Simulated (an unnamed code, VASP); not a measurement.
# Two plane-wave programs on Te2Mo

```
CELL_PARAMETERS angstrom
3.49399 0.00000 0.00000
-1.74700 3.02589 0.00000
0.00000 0.00000 32.61915
ATOMIC_POSITIONS crystal
Te 0.66667 0.33333 0.22993
Te 0.66667 0.33333 0.34062
Te 0.33333 0.66667 0.44466
Te 0.33333 0.66667 0.55534
Te 0.66667 0.33333 0.65938
Te 0.66667 0.33333 0.77007
Mo 0.33333 0.66667 0.28527
Mo 0.66667 0.33333 0.50000
Mo 0.33333 0.66667 0.71473
```

Alike in both runs: task relaxation of the atoms; functional PBEsol; k mesh 9 × 9 × 1; occupations gaussian, width 0.05 eV; no spin polarisation.

```csv
,VASP,unnamed code
version,VASP 6.6.1,unnamed code
potentials or method,"VASP PAW PBE potentials, release 64 (Te, Mo_sv)","scalar-relativistic, plane waves, PAW"
plane-wave cutoff (eV),520,420
valence electrons in the cell,78,138
```

```tsv
	VASP	unnamed code	unnamed code less VASP
gap on the k mesh at the Fermi level, each at its own relaxed structure (eV)	0.93	0.93	+0.001
```

VASP's potentials were made for PBE, not for PBEsol. VASP's potentials hold 78 valence electrons a cell and the unnamed code's 138, so a difference there can come from the potentials and not from the codes. The unnamed code's warnings: xc potential rough in thin density.

Neither program's run includes spin-orbit coupling.

Time and hardware:

- unnamed code: 170 s of wall time on 1 thread of an Arm Neoverse V1, started by `dft run input.yaml --threads 1 --pin off --max-ram 2560MiB --backend cpu --events-out ev --progress --plain --runs-dir out`.

Each time is that of a single run on a host shared with other jobs, which can slow it. The unnamed code's time covers its whole relaxation, of 3 steps. The unnamed code was a development build.
